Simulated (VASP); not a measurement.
**Ir2O: relaxation of cell and atoms with PBE**

Ir2O:

```
Ir O
1.0
     2.76887    0.00000    0.00000
    -1.38443    2.39791    0.00000
     0.00000    0.00000    5.51580
Ir O
2 1
Direct
  0.66667 0.33333 0.31260
  0.33333 0.66667 0.68740
  0.00000 0.00000 0.00000
```

```
Program                : VASP 6.6.1
Task                   : relaxation of cell and atoms
Functional             : PBE
Potentials or basis    : VASP PAW PBE potentials, release 64 (Ir, O)
Cutoff                 : 600 eV
k mesh                 : 18 × 18 × 8
Occupations            : gaussian, width 0.1 eV
Spin                   : no spin polarisation
Dipole correction      : no
Further INCAR settings : ALGO = Normal; EDIFF = 1e-07; IBRION = 2; EDIFFG = -0.01; NSW = 80; ISIF = 3
```

| Property | Result |
| --- | --- |
| Relaxed volume | 12.22 Å³/atom |
| Relaxed cell | a = 2.769 Å, b = 2.769 Å, c = 5.520 Å, α = 90.00°, β = 90.00°, γ = 120.00° |
| Space group after relaxing (to 0.1 Å) | P-3m1 (No. 164) |
| Energy gained by relaxing | 0.1 meV/atom |
| Ionic steps | 5 |
| Pressure after relaxing | 0.0 GPa |
| Band gap on the k mesh | zero (bands 12 and 13 overlap by 2.27 eV) |

Stress tensor (GPa, compression positive):
```
0.00 0.00 0.00
0.00 0.00 0.00
0.00 0.00 0.10
```

Step by step:
| step | energy change (eV) | largest force (eV/Å) | pressure (GPa) | volume (Å³) |
| --- | --- | --- | --- | --- |
| 1 | 0.0000 | 0.0971 | 0.45 | 36.62 |
| 2 | 0.0005 | 0.0850 | -1.33 | 36.80 |
| 3 | -0.0003 | 0.0274 | -0.22 | 36.69 |
| 4 | -0.0003 | 0.0166 | 0.16 | 36.63 |
| 5 | -0.0003 | 0.0014 | 0.03 | 36.65 |

Final structure:
```
CELL_PARAMETERS angstrom
2.76895 0.00000 0.00000
-1.38448 2.39798 0.00000
0.00000 0.00000 5.52007
ATOMIC_POSITIONS crystal
Ir 0.66667 0.33333 0.31208
Ir 0.33333 0.66667 0.68792
O 0.00000 0.00000 0.00000
```

Levels at points of the mesh, in eV from the Fermi level:
```tsv
k point	band 9	band 10	band 11	band 12	band 13	band 14	band 15	band 16
(0.00, 0.00, 0.00)	-3.59	-2.43	-2.43	-1.56	-1.56	0.92	0.92	4.97
(0.50, 0.00, 0.00)	-1.28	-0.28	-0.20	0.56	0.87	1.18	2.06	5.09
(0.00, 0.00, 0.50)	-3.47	-1.63	-1.63	-1.01	-1.01	-0.16	-0.16	1.53
(0.50, 0.00, 0.50)	-3.43	-1.08	0.55	0.63	1.38	1.53	3.65	4.26
```

It took 3.7 min on 1 thread of Intel(R) Xeon(R) 6975P-C (Granite Rapids) (shared host), peak memory 0.33 GiB.

Caveat: spin-orbit coupling is left out, which moves the levels of the heavy elements.
